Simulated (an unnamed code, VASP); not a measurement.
# Two plane-wave programs on B

The input INCAR:

```
PREC = Accurate
ENCUT = 600
EDIFF = 1E-7
ISMEAR = 0
SIGMA = 0.1
LREAL = F
LASPH = T
NELM = 80
ALGO = Normal
ISIF = 3
LWAVE = F
LCHARG = F
GGA = PE
IBRION = 2
NSW = 100
EDIFFG = -0.01
```

File KPOINTS:

```
regular mesh
0
Gamma
  33 33 24
```

The input POSCAR:

```
B
1.0
    1.8401180960      0.0000000000      0.0000000000
   -0.9200590480      1.5935890171      0.0000000000
    0.0000000000      0.0000000000      2.2149125628
B
1
Direct
    0.0000000000      0.0000000000      0.0000000000
```

Input for the unnamed code:

```yaml
crystal:
  lattice:
    - [1.840118096, 0.0, 0.0]
    - [-0.920059048, 1.5935890171, 0.0]
    - [0.0, 0.0, 2.2149125628]
  atoms:
    - { symbol: B, position: [0.0, 0.0, 0.0] }
basis:
  ecutwfc: 420
kpoints:
  mp_grid: { grid: [33, 33, 24] }
hamiltonian:
  xc: pbe
scf:
  occupations: { method: gaussian, width: 0.1 }
output:
  forces: true
  stress: true
  eigenvalues: true
relax:
  adjacent_minimum: "off"
  f_tol: 0.01
  max_steps: 80
  cell: { stress_tol: 0.05 }
```

Alike in both runs: task relaxation of cell and atoms; functional PBE; k mesh 33 × 33 × 24; occupations gaussian, width 0.1 eV; no spin polarisation.

|  | VASP | unnamed code |
| --- | --- | --- |
| version | VASP 6.6.1 | unnamed code |
| potentials or method | VASP PAW PBE potentials, release 64 (B) | scalar-relativistic, plane waves, PAW |
| plane-wave cutoff (eV) | 600 | 420 |
| valence electrons in the cell | 3 | 3 |

```tsv
	VASP	unnamed code	unnamed code less VASP
gap on the k mesh at the Fermi level, each at its own relaxed structure (eV)	none	none	-
relaxed volume (Å³/atom)	8.80	9.98	+1.176
relaxed length of the cell vector where the two differ most in proportion (Å)	3.472	3.935	+0.4623
```

A gap of «none» marks a metal or a gap that the smearing closes. One of these differences is far larger than is usual between the two programs; its cause wasn't traced.

Noted on VASP's run: the volume moved by over 15 %.
